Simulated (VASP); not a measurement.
Crystal: FeGe.

```
Fe Ge
1.0
     4.74603    0.00000    0.00000
     0.00000    4.74603    0.00000
     0.00000    0.00000    4.74603
Fe Ge
4 4
Direct
  0.13522 0.13522 0.13522
  0.36478 0.86478 0.63522
  0.63522 0.36478 0.86478
  0.86478 0.63522 0.36478
  0.84186 0.84186 0.84186
  0.65814 0.15814 0.34186
  0.34186 0.65814 0.15814
  0.15814 0.34186 0.65814
```

```yaml
Program: VASP 6.6.1
Task: relaxation of the atoms
Functional: LDA
Potentials_or_basis: VASP PAW LDA potentials, release 64 (Fe, Ge_d)
Cutoff: 520 eV
k_mesh: 10 × 10 × 10
Occupations: gaussian, width 0.03 eV
Spin: no spin polarisation
```

At the start: pressure -22.0 GPa; volume 13.36 Å³/atom.

**Question.** Where does the relaxation end?

**Answer.** Over 6 steps the energy falls by 18.9 meV/atom at a fixed cell; space group P2_13 (No. 198, to 0.1 Å) before and after.

The path:
| step | energy change (eV) | largest force (eV/Å) | pressure (GPa) |
| --- | --- | --- | --- |
| 1 | 0.0000 | 0.4748 | -21.98 |
| 2 | -0.0737 | 0.3757 | -21.36 |
| 3 | -0.1441 | 0.1407 | -19.43 |
| 4 | -0.1442 | 0.1351 | -19.56 |
| 5 | -0.1506 | 0.0464 | -19.34 |
| 6 | -0.1514 | 0.0022 | -19.23 |

Final structure:
```
Fe Ge
1.0
     4.74603    0.00000    0.00000
     0.00000    4.74603    0.00000
     0.00000    0.00000    4.74603
Fe Ge
4 4
Direct
  0.12452 0.12452 0.12452
  0.37548 0.87548 0.62452
  0.62452 0.37548 0.87548
  0.87548 0.62452 0.37548
  0.83417 0.83417 0.83417
  0.66583 0.16583 0.33417
  0.33417 0.66583 0.16583
  0.16583 0.33417 0.66583
```

The LDA relaxation behind this (8 atoms in its input) took 5.5 min of wall time on 4 MPI ranks of Intel Xeon Platinum 8559C (Emerald Rapids). Launch command: `mpirun -np 4 vasp_std > vasp.out`. The host was shared with other jobs.
